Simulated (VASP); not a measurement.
A run of VASP 6.6.1:

INCAR

```
  PREC = Accurate
  ENCUT = 500
  EDIFF = 1E-6
  ISMEAR = 0
  SIGMA = 0.15
  LREAL = F
  LASPH = T
  NELM = 120
  ALGO = Normal
  ISIF = 2
  LWAVE = F
  LCHARG = F
  GGA = PE
  NBANDS = 29
  GGA_COMPAT = F
```

KPOINTS

```
Automatic mesh
0
Gamma
  3 3 2
```

Contents of POSCAR:

```
Na3GeBH2
1.0
    5.6408041881      0.0000000000      0.0000000000
    0.0000000000      5.6408041881      0.0000000000
    0.0000000000      0.0000000000      5.9387928741
Na Ge B H
3 1 1 2
Direct
    0.0000000000      0.5000000000      0.1711504963
    0.5000000000      0.0000000000      0.1711504963
    0.0000000000      0.0000000000      0.6060843169
    0.0000000000      0.0000000000      0.1017195255
    0.5000000000      0.5000000000      0.1458737388
    0.5000000000      0.5000000000      0.9463279555
    0.5000000000      0.5000000000      0.3457708407
```

Potentials or basis: VASP PAW PBE potentials, release 64 (Na_pv, Ge_d, B, H).

The run is started by

```sh
$ cat potpaw_PBE.64/Na_pv/POTCAR potpaw_PBE.64/Ge_d/POTCAR potpaw_PBE.64/B/POTCAR potpaw_PBE.64/H/POTCAR > POTCAR
$ mpirun -np 1 vasp_std > vasp.out
```

Hardware: 1 thread of Intel Xeon 8481C (shared host).

**Question.** How long does it take, and how much memory?

**Answer.** Run time: 47 s on 1 thread of Intel Xeon 8481C, on a shared host, peak memory 0.29 GiB. Counts: scf iterations 17, k points 6.
